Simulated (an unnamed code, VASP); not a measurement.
## In3Se: VASP beside the unnamed code

INCAR

```
PREC = Accurate
ENCUT = 520
EDIFF = 1E-7
ISMEAR = -1
SIGMA = 0.1
LREAL = F
LASPH = T
NELM = 80
ALGO = Normal
ISIF = 2
LWAVE = F
LCHARG = T
GGA = PS
LELF = T
LVHAR = T
NBANDS = 30
```

The input KPOINTS:

```
Automatic mesh
0
Gamma
  3 4 4
```

Contents of POSCAR:

```
In3Se
1.0
    4.9316500000      0.0724800000      0.1000000000
    0.0724800000      4.7990500000     -0.0125800000
    0.1000000000     -0.0125800000      4.6306800000
In Se
3 1
Direct
    0.9778935021      0.4766692160      0.4777202422
    0.4907600000      0.0066200000      0.5331100000
    0.4889200000      0.5261900000      0.9926200000
    0.0081200000      0.0073100000      0.9822400000
```

Input for the unnamed code:

```yaml
crystal:
  lattice:
    - [4.93165, 0.07248, 0.1]
    - [0.07248, 4.79905, -0.01258]
    - [0.1, -0.01258, 4.63068]
  atoms:
    - { symbol: In, position: [0.9778935020961809, 0.4766692159519774, 0.4777202421517051] }
    - { symbol: In, position: [0.49076, 0.00662, 0.53311] }
    - { symbol: In, position: [0.48892, 0.52619, 0.99262] }
    - { symbol: Se, position: [0.00812, 0.00731, 0.98224] }
basis:
  ecutwfc: 540.0
  xc_grid: 2
kpoints:
  mp_grid:
    grid: [3, 4, 4]
hamiltonian:
  xc: pbesol
scf:
  convergence:
    dr2_threshold: 1.0e-09
  occupations:
    method: fermi_dirac
output:
  forces: true
  stress: true
```

Alike in both runs: task single point; functional PBEsol; k mesh 3 × 4 × 4; no spin polarisation.

|  | VASP | unnamed code |
| --- | --- | --- |
| version | VASP 6.6.1 | unnamed code |
| potentials or method | VASP PAW PBE potentials, release 64 (In_d, Se), cutoff 520 eV | plane waves, PAW |
| occupations | fermi-dirac, width 0.1 eV | fermi-dirac |
| valence electrons in the cell | 45 | 55 |

|  | VASP | unnamed code | unnamed code less VASP |
| --- | --- | --- | --- |
| pressure (GPa) | -2.0 | -2.0 | +0.01 |
| traceless stress, the component that is largest in VASP (GPa) | -0.39 | -0.39 | +0.001 |
| rms of the force components (eV/Å) | 0.102 | 0.102 | -0.0005 |

VASP's potentials were made for PBE, not for PBEsol. Atom by atom the forces differ by 0.001 eV/Å (rms over components). VASP's potentials hold 45 valence electrons a cell and the unnamed code's 55, so a difference there can come from the potentials and not from the codes. The unnamed code's warnings: stress scf threshold loose.

The k mesh is coarse, so the values compare programs but aren't converged.
